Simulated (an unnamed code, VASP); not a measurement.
**Al3Ga2P5: VASP beside the unnamed code**

```xyz
10
Lattice="0.0000 -3.8949 0.0000 3.8949 0.0000 0.0000 -1.9475 1.9475 13.7636" Properties=species:S:1:pos:R:3 pbc="T T T"
Al    0.0000    0.0000    5.5056
Al    1.9475   -1.9475    8.2580
Al    0.0000    0.0000    0.0000
Ga    1.9475   -1.9475    2.7526
Ga    0.0000    0.0000   11.0110
P     1.9475    0.0000    4.1352
P     0.0000   -1.9475    6.8818
P     1.9475    0.0000    9.6284
P     0.0000   -1.9475   12.3938
P     0.0000   -1.9475    1.3698
```

Alike in both runs: task single point; functional PBE; k mesh 4 × 4 × 4; occupations gaussian, width 0.1 eV; no spin polarisation.

```csv
,VASP,unnamed code
version,VASP 6.6.1,unnamed code
potentials or method,"VASP PAW PBE potentials, release 64 (Al, Ga_d, P)","scalar-relativistic, plane waves, PAW"
plane-wave cutoff (eV),520,420
valence electrons in the cell,60,60
```

|  | VASP | unnamed code | unnamed code less VASP |
| --- | --- | --- | --- |
| gap on the k mesh at the Fermi level (eV) | 1.63 | 1.64 | +0.001 |
| least direct gap on the mesh (eV) | 1.65 | 1.65 | +0.002 |
| pressure (GPa) | 0.1 | 0.1 | +0.07 |
| traceless stress, the component that is largest in VASP (GPa) | -0.56 | -0.56 | -0.001 |
| rms of the force components (eV/Å) | 0.008 | 0.005 | -0.0021 |

Atom by atom the forces differ by 0.002 eV/Å (rms over components). With one functional, cell and mesh, what is left measures potentials, basis and numerics.

Cost of the runs:

- unnamed code: 5.3 s of wall time on 4 threads of an Intel Xeon at 2.5 GHz (Skylake/Cascade Lake), started by `dft run input.yaml --threads 4 --pin off --max-ram 8192MiB --backend cpu --events-out ev --progress --plain --runs-dir out`.

Each run was timed once on a shared host, so it is rough. A time includes anything else that the run computed. The unnamed code was a development build.
